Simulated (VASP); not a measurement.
Input of a VASP 6.6.1 run:

The input INCAR:

```
  PREC = Accurate
  ENCUT = 520
  EDIFF = 1E-7
  ISMEAR = 0
  SIGMA = 0.1
  LREAL = False
  LASPH = True
  NELM = 100
  ALGO = Normal
  ISIF = 2
  LWAVE = False
  LCHARG = False
  GGA = PE
  NBANDS = 20
```

File KPOINTS:

```
Automatic mesh
0
Gamma
  6 6 6
```

The input POSCAR:

```
B3F2
1.0
    3.7021922600      0.0000000000      0.0000000000
    0.0000000000      3.7021922600      0.0000000000
    0.0000000000      0.0000000000      3.7021922600
B F
3 2
Direct
    0.0000000000      0.5000000000      0.5000000000
    0.5000000000      0.0000000000      0.5000000000
    0.5000000000      0.5000000000      0.0000000000
    0.0000000000      0.0000000000      0.0000000000
    0.5000000000      0.5000000000      0.5000000000
```

Potentials or basis: VASP PAW PBE potentials, release 64 (B, F).

Run with:

```bash
$ cat potpaw_PBE.64/B/POTCAR potpaw_PBE.64/F/POTCAR > POTCAR
$ mpirun -np 1 vasp_std > vasp.out
```

(1) What does it give for the band gap on the k mesh?

(2) Predict the pressure.

Answers

(1) zero (an odd number of electrons rules out a gap without spin polarisation).

(2) 28.2 GPa.

Caveat: the cell stands under pressure; an odd number of electrons without spin polarisation forces a metal; a magnetic or distorted state may lie lower.

Cost: the PBE single point behind this (5 atoms in its input) took 14 s (wall time) on one MPI rank of AMD EPYC 7R43 (Zen 3). The host was shared, so the time is rough.
